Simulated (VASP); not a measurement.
NdGaO2: relaxation of cell and atoms with PBE

NdGaO2:

```
Nd Ga O
1.0
     3.84375    0.00000    0.00000
    -1.92187    3.32878    0.00000
     0.00000    0.00000    5.71295
Nd Ga O
1 1 2
Cartesian
  0.0000 0.0000 2.8565
  0.0000 0.0000 0.0000
  0.0000 2.2192 0.0000
  1.9219 1.1096 0.0000
```

The cell was generated, and may not be a known phase.

```json
{
  "Program": "VASP 6.6.1",
  "Task": "relaxation of cell and atoms",
  "Functional": "PBE",
  "Potentials or basis": "VASP PAW PBE potentials, release 64 (Nd_3, Ga_d, O), 4f in core",
  "Cutoff": "600 eV",
  "k mesh": "6 × 6 × 4",
  "Occupations": "gaussian, width 0.1 eV",
  "Spin": "no spin polarisation",
  "Dipole correction": "no",
  "Further INCAR settings": "ALGO = Normal; EDIFF = 1e-07; IBRION = 2; EDIFFG = -0.04; NSW = 90; ISIF = 3"
}
```

| Quantity | Value |
| --- | --- |
| Relaxed volume | 18.00 Å³/atom |
| Relaxed cell | a = 3.818 Å, b = 3.818 Å, c = 5.704 Å, α = 90.00°, β = 90.00°, γ = 120.00° |
| Space group after relaxing (to 0.1 Å) | P6/mmm (No. 191) |
| Energy gained by relaxing | 0.8 meV/atom |
| Ionic steps | 2 |
| Pressure after relaxing | 0.2 GPa |
| Band gap on the k mesh | zero (bands 18 and 19 overlap by 1.47 eV) |

Stress tensor (GPa, compression positive):
```
0.17 0.00 0.00
0.00 0.17 0.00
0.00 0.00 0.25
```

Step by step:
```
step  energy change (eV)  largest force (eV/Å)  pressure (GPa)  volume (Å³)
   1              0.0000                0.0000           -0.91        73.10
   2             -0.0033                0.0000            0.19        72.01
```

Final structure:
```
CELL_PARAMETERS angstrom
3.81806 0.00000 0.00000
-1.90903 3.30654 0.00000
0.00000 0.00000 5.70372
ATOMIC_POSITIONS crystal
Nd 0.00000 0.00000 0.50000
Ga 0.00000 0.00000 0.00000
O 0.33333 0.66667 0.00000
O 0.66667 0.33333 0.00000
```

Levels at points of the mesh, in eV from the Fermi level:
| k point | band 14 | band 15 | band 16 | band 17 | band 18 | band 19 | band 20 | band 21 | band 22 |
| --- | --- | --- | --- | --- | --- | --- | --- | --- | --- |
| (0.00, 0.00, 0.00) | -4.19 | -3.26 | -2.31 | -2.31 | -2.07 | -1.20 | 1.45 | 1.45 | 3.12 |
| (0.50, 0.00, 0.00) | -3.60 | -2.44 | -1.55 | -0.99 | -0.08 | 0.31 | 1.54 | 2.41 | 2.69 |
| (0.00, 0.00, 0.50) | -4.18 | -2.40 | -2.40 | -1.70 | -1.66 | -1.22 | 0.90 | 1.38 | 1.38 |
| (0.50, 0.00, 0.50) | -3.29 | -3.04 | -1.68 | -0.78 | -0.07 | -0.05 | 0.49 | 1.91 | 2.62 |

Wall time 68 s on 1 thread of Intel(R) Xeon(R) Platinum 8375C CPU @ 2.90GHz (Ice Lake) (shared host), peak memory 0.24 GiB.

Caveat: spin-orbit coupling is left out, which moves the levels of the heavy elements; the 4f electrons are frozen in the core, so they carry no moment and show no levels; the run has no spin polarisation. Spin polarisation is off, so any magnetic state and its effect on volume and gap are missing.
